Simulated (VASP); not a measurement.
# SmZn3I2 (Pmm2) in VASP: notebook, part 2 of 2

VASP 6.6.1. Earlier steps stand in the parts before.

## Step 3: Single point, PBE

The input, INCAR:

```
  PREC = Accurate
  ENCUT = 500
  EDIFF = 1E-6
  ISMEAR = 0
  SIGMA = 0.1
  LREAL = False
  LASPH = True
  NELM = 200
  ALGO = Normal
  ISIF = 2
  LWAVE = False
  LCHARG = True
  GGA = PE
  LELF = True
  LVHAR = True
  NBANDS = 40
  GGA_COMPAT = False
  LMAXMIX = 6
```

The input, KPOINTS:

```
Automatic mesh
0
Gamma
  4 4 2
```

The input, POSCAR:

```
SmZn3I2
1.0
    4.4102806408      0.0000000000      0.0000000000
    0.0000000000      4.5380754138      0.0000000000
    0.0000000000      0.0000000000      9.0680717167
Sm Zn I
1 3 2
Direct
    0.0000000000      0.5000000000      0.6646528816
    0.5000000000      0.5000000000      0.1760809606
    0.5000000000      0.5000000000      0.8948683359
    0.0000000000      0.5000000000      0.3171839667
    0.0000000000      0.0000000000      0.9157133473
    0.5000000000      0.0000000000      0.5315004979
```

Potentials or basis: VASP PAW PBE potentials, release 64 (Sm_3, Zn, I), 4f in core.

Started as:

```bash
$ cat potpaw_PBE.64/Sm_3/POTCAR potpaw_PBE.64/Zn/POTCAR potpaw_PBE.64/I/POTCAR > POTCAR
$ mpirun -np 1 vasp_std > vasp.out
```

OUTCAR:

```text
PREC = Accurate
   ENCUT = 500
   EDIFF = 1E-6
   ISMEAR = 0
   LREAL = False
   LASPH = True
   NELM = 200
   ISIF = 2
   GGA = PE

 ion  position               nearest neighbor table
   1  0.000  0.500  0.665-   3 3.04   3 3.04   4 3.15   5 3.21   5 3.21   6 3.39   6 3.39   6 3.39
                             6 3.39
   2  0.500  0.500  0.176-   4 2.55   4 2.55   3 2.55
   3  0.500  0.500  0.895-   2 2.55   1 3.04   1 3.04   5 3.17   5 3.17   5 3.17   5 3.17
   4  0.000  0.500  0.317-   2 2.55   2 2.55   1 3.15
   5  0.000  0.000  0.916-   3 3.17   3 3.17   3 3.17   3 3.17   1 3.21   1 3.21
   6  0.500  0.000  0.532-   1 3.39   1 3.39   1 3.39   1 3.39

  LATTYP: Found a simple orthorhombic cell.
 ALAT       =     4.4102806408
 B/A-ratio  =     1.0289765626
 C/A-ratio  =     2.0561212438

  Lattice vectors:

 A1 = (   4.4102806408,   0.0000000000,   0.0000000000)
 A2 = (   0.0000000000,   4.5380754138,   0.0000000000)
 A3 = (   0.0000000000,   0.0000000000,   9.0680717167)

Analysis of symmetry for initial positions (statically):
=====================================================================
 Subroutine PRICEL returns:
 Original cell was already a primitive cell.

 Routine SETGRP: Setting up the symmetry group for a
 simple orthorhombic supercell.

 Subroutine GETGRP returns: Found  4 space group operations
 (whereof  4 operations were pure point group operations)
 out of a pool of  8 trial point group operations.

The static configuration has the point symmetry C_2v.

Analysis of symmetry for dynamics (positions and initial velocities):
=====================================================================
 Subroutine PRICEL returns:
 Original cell was already a primitive cell.

 Routine SETGRP: Setting up the symmetry group for a
 simple orthorhombic supercell.

 Subroutine GETGRP returns: Found  4 space group operations
 (whereof  4 operations were pure point group operations)
[... 123 lines left out ...]
     AMIX_MAG =   1.60;   BMIX_MAG =  1.00
  volume/ion in A,a.u.               =      30.25       204.13
  Fermi-wavevector in a.u.,A,eV,Ry     =   1.138240  2.150962 17.627574  1.295590
  Thomas-Fermi vector in A             =   2.274944
   LORBIT       =      0    0 simple, 1 ext, 2 COOP (PROOUT), +10 PAW based schemes
   GGA     = PE    functional components
   LHFCALC =     F    Hartree Fock is set to
   AEXX    =    0.0000 exact exchange contribution
   IVDW    =     0    specifies the selected vdW correction
   LEPSILON=     F    determine dielectric tensor
   LRPA    =     F    only Hartree local field effects (RPA)
 non-spin polarized calculation
 Gauss-broadening in eV      SIGMA  =   0.10
  energy-cutoff  :      500.00
  volume of cell :      181.49
 maximum number of plane-waves:      4624
   NGX = 17   NGY = 17   NGZ = 33

 number of electron      60.9999987 magnetization

 Free energy of the ion-electron system (eV)
  ---------------------------------------------------
  ext. energy  EPLUGINS =         0.00000000
  ---------------------------------------------------
  free energy    TOTEN  =       -12.54695363 eV

  energy without entropy =      -12.52260813  energy(sigma->0) =      -12.53478088

 E-fermi :   3.6231     XC(G=0):  -8.9598

 val. band max:        3.5825778288   @ k =   0.2500   0.0000   0.5000
 cond. band min:       3.6577539913   @ k =   0.2500   0.2500   0.5000
 fundamental gap:      0.0751761625
 Fermi energy:         3.6231093574

 k-point     1 :       0.0000    0.0000    0.0000
  band No.  band energies     occupation
      1     -38.8655      2.00000
      2     -18.3118      2.00000
      3     -18.2328      2.00000
      4     -18.1968      2.00000
      5     -10.8515      2.00000
      6     -10.4541      2.00000
[... 763 lines left out ...]
     39       6.9720      0.00000
     40       7.5329      0.00000

------------------------ aborting loop because EDIFF is reached ----------------------------------------

  FORCE on cell =-STRESS in cart. coord.  units (eV):
  Direction    XX          YY          ZZ          XY          YZ          ZX
  --------------------------------------------------------------------------------------
  -------------------------------------------------------------------------------------
  Total        0.1618867      0.2474442      0.1337505      0.0000000      0.0000000      0.0000000
  in kB        1.4291204      2.1844140      1.1807370      0.0000000      0.0000000      0.0000000
  external PRESSURE =       1.5980905 kB  Pullay stress =       0.0000000 kB

 VOLUME and BASIS-vectors are now :
 -----------------------------------------------------------------------------
  energy-cutoff  :      500.00
  volume of cell :      181.49
      direct lattice vectors                 reciprocal lattice vectors
     4.410280641  0.000000000  0.000000000     0.226742940  0.000000000  0.000000000
     0.000000000  4.538075414  0.000000000     0.000000000  0.220357731  0.000000000
     0.000000000  0.000000000  9.068071717     0.000000000  0.000000000  0.110277028

 POSITION                                       TOTAL-FORCE (eV/Angst)
 -----------------------------------------------------------------------------------
      0.00000      2.26904      6.02712         0.000000      0.000000     -0.056044
      2.20514      2.26904      1.59671         0.000000      0.000000      0.002827
      2.20514      2.26904      8.11473         0.000000      0.000000      0.040463
      0.00000      2.26904      2.87625         0.000000      0.000000      0.051069
      0.00000      0.00000      8.30375         0.000000      0.000000     -0.012053
      2.20514      0.00000      4.81968         0.000000      0.000000     -0.026262
 -----------------------------------------------------------------------------------
    total drift:                                0.000000     -0.000000      0.000533

  FREE ENERGIE OF THE ION-ELECTRON SYSTEM (eV)
  ---------------------------------------------------
  free  energy   TOTEN  =       -12.5469536349 eV

  energy  without entropy=      -12.5226081301  energy(sigma->0) =      -12.53478088
```

stdout:

```text
POSCAR found type information on POSCAR SmZnI
 POSCAR found :  3 types and       6 ions
 scaLAPACK will be used
 LDA part: xc-table for (Slater+PW92), standard interpolation
 POSCAR, INCAR and KPOINTS ok, starting setup
 FFT: planning ... GRIDC
 FFT: planning ... GRID_SOFT
 FFT: planning ... GRID
 WAVECAR not read
 entering main loop
```

It took 75 s on 1 thread of AMD EPYC 9R45 (Zen 5), shared host; peak memory 0.3 GiB.

What came out:

```yaml
Free_energy: -12.5470 eV
Pressure: 0.2 GPa
Largest_force: 0.056 eV/Å
Band_gap_on_the_k_mesh: zero (an odd number of electrons rules out a gap without spin polarisation)
```

Forces in eV/Å, atoms in the order of the input:
```
Sm   0.000  0.000 -0.056
Zn   0.000  0.000  0.003
Zn   0.000  0.000  0.040
Zn   0.000  0.000  0.051
I    0.000  0.000 -0.012
I    0.000  0.000 -0.026
```

Stress tensor (GPa, compression positive):
```
0.14 0.00 0.00
0.00 0.22 0.00
0.00 0.00 0.12
```

Caveat: spin-orbit coupling is left out, which moves the levels of the heavy elements; the 4f electrons are frozen in the core, so they carry no moment and show no levels; an odd number of electrons without spin polarisation forces a metal; a magnetic or distorted state may lie lower; the run has no spin polarisation.
